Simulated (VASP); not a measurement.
Here is a VASP 6.6.1 calculation.

The input INCAR:

```
SYSTEM = Ga2AsP
PREC = Accurate ; ENCUT = 520
EDIFF = 1E-6 ; ISMEAR = 0
SIGMA = 0.01 ; LREAL = .FALSE.
LASPH = .TRUE. ; NELM = 100
ALGO = Normal ; ISIF = 2
LWAVE = .FALSE. ; LCHARG = .TRUE.
GGA = PE ; LELF = .TRUE.
LVHAR = .TRUE. ; NBANDS = 26
```

KPOINTS

```
Automatic mesh
0
G
  6 6 4
  0 0 0
```

The input POSCAR:

```
Ga2AsP
1.0
    3.9183897704      0.0000000000      0.0000000000
   -1.9591948852      3.3934250831      0.0000000000
    0.0000000000      0.0000000000      6.4588142234
P As Ga
1 1 2
Direct
    0.6666666667      0.3333333333     -0.0001326267
    0.3333333333      0.6666666667      0.4988408442
    0.6666666667      0.3333333333      0.6329185593
    0.3333333333      0.6666666667      0.1183732232
```

Potentials or basis: VASP PAW PBE potentials, release 64 (P, As, Ga_d).

Launch:

```sh
$ cat potpaw_PBE.64/P/POTCAR potpaw_PBE.64/As/POTCAR potpaw_PBE.64/Ga_d/POTCAR > POTCAR
$ mpirun -np 1 vasp_std > vasp.out
```

(1) Estimate the largest force.

(2) Estimate the band gap on the k mesh.

## Answers

(1) 0.068 eV/Å.

(2) 0.88 eV, direct.

Timing: the PBE single point behind this (4 atoms in its input) took 32 s of wall time on one MPI rank of Intel Xeon 6975P-C (Granite Rapids). The host was shared with other jobs.
